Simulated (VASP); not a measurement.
# TaS2 in VASP: further runs, part 3 of 3

VASP 6.6.1.

## Step 6: Single point, PBE+D3(BJ)

The input, INCAR:

```
SYSTEM = TaS2
  PREC = Accurate
  ENCUT = 400
  EDIFF = 1E-6
  ISMEAR = 0
  SIGMA = 0.1
  LREAL = .FALSE.
  LASPH = .TRUE.
  NELM = 120
  ALGO = Normal
  ISIF = 2
  LWAVE = .FALSE.
  LCHARG = .TRUE.
  LDIPOL = .TRUE.
  IDIPOL = 3
  DIPOL = 0.5 0.5 0.500
  GGA = PE
  IVDW = 12
  LELF = .TRUE.
  LVHAR = .TRUE.
  LVACPOTAV = .TRUE.
  NBANDS = 18
  GGA_COMPAT = .FALSE.
  NELMDL = -8
```

The input, KPOINTS:

```
regular mesh
0
G
  15 15 1
  0 0 0
```

The input, POSCAR:

```
TaS2
1.0
    3.4330000000      0.0000000000      0.0000000000
   -1.7165000000      2.9730652112      0.0000000000
    0.0000000000      0.0000000000     32.1803051422
S Ta
2 1
Direct
    0.6666666667      0.3333333333      0.4520669555
    0.3333333333      0.6666666667      0.5479330445
    0.0000000000      0.0000000000      0.5000000000
```

Potentials or basis: VASP PAW PBE potentials, release 64 (S, Ta_pv).

The run is started by

```console
$ cat potpaw_PBE.64/S/POTCAR potpaw_PBE.64/Ta_pv/POTCAR > POTCAR
$ mpirun -np 1 vasp_std > vasp.out
```

OUTCAR:

```text
SYSTEM = TaS2
   PREC = Accurate
   ENCUT = 400
   EDIFF = 1E-6
   ISMEAR = 0
   LREAL = .FALSE.
   LASPH = .TRUE.
   NELM = 120
   ISIF = 2
   GGA = PE
   IVDW = 12
   NELMDL = -8
 IVDW          = 12

 ion  position               nearest neighbor table
   1  0.667  0.333  0.452-   3 2.51   3 2.51   3 2.51
   2  0.333  0.667  0.548-   3 2.51   3 2.51   3 2.51
   3  0.000  0.000  0.500-   1 2.51   2 2.51   1 2.51   2 2.51   1 2.51   2 2.51

  LATTYP: Found a hexagonal cell.
 ALAT       =     3.4330000000
[... 705 lines left out ...]

  FORCE on cell =-STRESS in cart. coord.  units (eV):
  Direction    XX          YY          ZZ          XY          YZ          ZX
  --------------------------------------------------------------------------------------
  -------------------------------------------------------------------------------------
  Total      -2.71446    -2.71446    -1.71212    -0.00000     0.00000     0.00000
  in kB     -13.24116   -13.24116    -8.35173    -0.00000     0.00000     0.00000
  external pressure =      -11.61 kB  Pullay stress =        0.00 kB

 VOLUME and BASIS-vectors are now :
 -----------------------------------------------------------------------------
  energy-cutoff  :      400.00
  volume of cell :      328.45
      direct lattice vectors                 reciprocal lattice vectors
     3.433000000  0.000000000  0.000000000     0.291290417  0.168176600  0.000000000
    -1.716500000  2.973065211  0.000000000     0.000000000  0.336353201  0.000000000
     0.000000000  0.000000000 32.180305142     0.000000000  0.000000000  0.031074907

 POSITION                                       TOTAL-FORCE (eV/Angst)
 -----------------------------------------------------------------------------------
      1.71650      0.99102     14.54765        -0.000000     -0.000000      0.547225
     -0.00000      1.98204     17.63265         0.000000      0.000000     -0.547225
      0.00000      0.00000     16.09015         0.000000      0.000000      0.000000
 -----------------------------------------------------------------------------------
    total drift:                                0.000000     -0.000000      0.000000

  FREE ENERGIE OF THE ION-ELECTRON SYSTEM (eV)
  ---------------------------------------------------
  free  energy   TOTEN  =       -23.9294385101 eV

  energy  without entropy=      -23.9211727758  energy(sigma->0) =      -23.92530564

 vacuum level on the upper side and lower side of the slab         1.881         1.881
```

stdout:

```text
POSCAR found type information on POSCAR S Ta
 POSCAR found :  2 types and       3 ions
 scaLAPACK will be used
 LDA part: xc-table for (Slater+PW92), standard interpolation
 POSCAR, INCAR and KPOINTS ok, starting setup
 FFT: planning ... GRIDC
 FFT: planning ... GRID_SOFT
 FFT: planning ... GRID
 WAVECAR not read
 entering main loop
 -----------------------------------------------------------------------------
|                                                                             |
|           W    W    AA    RRRRR   N    N  II  N    N   GGGG   !!!           |
|           W    W   A  A   R    R  NN   N  II  NN   N  G    G  !!!           |
|           W    W  A    A  R    R  N N  N  II  N N  N  G       !!!           |
|           W WW W  AAAAAA  RRRRR   N  N N  II  N  N N  G  GGG   !            |
|           WW  WW  A    A  R   R   N   NN  II  N   NN  G    G                |
|           W    W  A    A  R    R  N    N  II  N    N   GGGG   !!!           |
|                                                                             |
|     Did not find any points to average over, which means that no vacuum     |
|     field-free region was found. Please increase the size of  your cell     |
|     in the dimension of the dipole correction to obtain accurate            |
|     workfunction values.                                                    |
|                                                                             |
 -----------------------------------------------------------------------------
```

Wall time 3.2 min (1 thread of Intel Xeon 8481C, shared host); peak memory 0.37 GiB.

Results:

- Free energy: -23.9294 eV
- Largest force: 0.547 eV/Å
- Band gap on the k mesh: zero (an odd number of electrons rules out a gap without spin polarisation)
- Dispersion energy per atom: -0.270 eV

Forces in eV/Å, atoms in the order of the input:
```
S    0.000  0.000  0.547
S    0.000  0.000 -0.547
Ta   0.000  0.000  0.000
```

Caveat: spin-orbit coupling is left out, which moves the levels of the heavy elements; an odd number of electrons without spin polarisation forces a metal; a magnetic or distorted state may lie lower.

## Step 7: Summary

| cell | gap on the mesh (eV) | largest force (eV/Å) |
| --- | --- | --- |
| a = 3.433, b = 3.433, c = 32.180 Å, angles 90.0, 90.0, 120.0°, 3 atoms, atomic positions A | none | 0.92 |
| a = 3.344, b = 3.344, c = 32.180 Å, angles 90.0, 90.0, 120.0°, 3 atoms, atomic positions B | none | 0.44 |
| a = 3.388, b = 3.388, c = 32.180 Å, angles 90.0, 90.0, 120.0°, 3 atoms, atomic positions C | none | 0.99 |
| a = 3.388, b = 3.388, c = 32.180 Å, angles 90.0, 90.0, 120.0°, 3 atoms, atomic positions D | none | 0.28 |
| a = 3.433, b = 3.433, c = 32.180 Å, angles 90.0, 90.0, 120.0°, 3 atoms, atomic positions D | none | 0.55 |

Alike in all rows: task single point; level PBE+D3(BJ); potentials or basis VASP PAW PBE potentials, release 64 (S, Ta_pv); no spin polarisation; k mesh 15 × 15 × 1; cutoff (eV) 400; smearing gaussian 0.1 eV.

Caveats: spin-orbit coupling is left out, which moves the levels of the heavy elements; an odd number of electrons without spin polarisation forces a metal; a magnetic or distorted state may lie lower.

Absolute energies hang on the potentials; compare differences alone.
